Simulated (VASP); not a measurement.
Wanted: the native input for a VASP 6.6.1 run.

| Item | Value |
| --- | --- |
| Task | single point |
| Functional | r2SCAN |
| Potentials or basis | VASP PAW PBE potentials, release 64 (Mg, I) |
| Cutoff | 520 eV |
| k mesh | 12 × 12 × 1 |
| Occupations | gaussian, width 0.01 eV |
| Spin | no spin polarisation |
| Dipole correction | yes |
| Further INCAR settings | ALGO = Normal; EDIFF = 1e-06; NBANDS = 15 |

MgI2, a slab with vacuum:

```xyz
3
Lattice="4.0860 0.0000 0.0000 -2.0430 3.5386 0.0000 0.0000 0.0000 30.9077" Properties=species:S:1:pos:R:3 pbc="T T T"
Mg    0.0000    2.3591    9.0000
I     2.0430    1.1795   10.8409
I     2.0430    1.1795    7.1591
```

One way to write it, as run:

POSCAR

```
MgI2
1.0
    4.0860463750      0.0000000000      0.0000000000
   -2.0430231875      3.5386199618      0.0000000000
    0.0000000000      0.0000000000     30.9076676032
Mg I
1 2
Direct
    0.3333333333      0.6666666667      0.2911898793
    0.6666666667      0.3333333333      0.3507496087
    0.6666666667      0.3333333333      0.2316301499
```

INCAR.step1

```
SYSTEM = MgI2
ALGO = Normal ; DIPOL = 0.5 0.5 0.291
EDIFF = 1E-4 ; ENCUT = 520
GGA = PE ; IDIPOL = 3
ISMEAR = 0 ; LASPH = .True.
LCHARG = .False. ; LDIPOL = .True.
LREAL = .False. ; LWAVE = .True.
NBANDS = 15 ; NELM = 80
PREC = Accurate ; SIGMA = 0.01
```

INCAR.step2

```
SYSTEM = MgI2
ALGO = Normal ; DIPOL = 0.5 0.5 0.291
EDIFF = 1E-6 ; ENCUT = 520
IDIPOL = 3 ; ISIF = 2
ISMEAR = 0 ; ISTART = 1
LASPH = .True. ; LCHARG = .True.
LDIPOL = .True. ; LELF = .True.
LMIXTAU = .True. ; LREAL = .False.
LVACPOTAV = .True. ; LVHAR = .True.
LWAVE = .False. ; METAGGA = R2SCAN
NBANDS = 15 ; NELM = 80
PREC = Accurate ; SIGMA = 0.01
```

KPOINTS

```
k-points
0
Gamma
  12 12 1
  0 0 0
```

Potentials or basis: VASP PAW PBE potentials, release 64 (Mg, I).

Run with:

```sh
$ cat potpaw_PBE.64/Mg/POTCAR potpaw_PBE.64/I/POTCAR > POTCAR
$ cp INCAR.step1 INCAR
$ mpirun -np 1 vasp_std > vasp.out
$ cp INCAR.step2 INCAR
$ mpirun -np 1 vasp_std > vasp.out
```

It gave:

```yaml
Largest_force: 0.017 eV/Å
Band_gap_on_the_k_mesh: 3.53 eV (least direct gap 3.76 eV)
Ionisation_potential_of_the_upper_face: 6.44 eV
```

Caveat: the PAW data sets were made with another functional, which shifts forces and pressure a little; spin-orbit coupling is left out, which moves the levels of the heavy elements.

Run time: 11 min on 1 thread of Oxide Virtual Turin-like Processor, with other jobs on the host, peak memory 0.59 GiB.
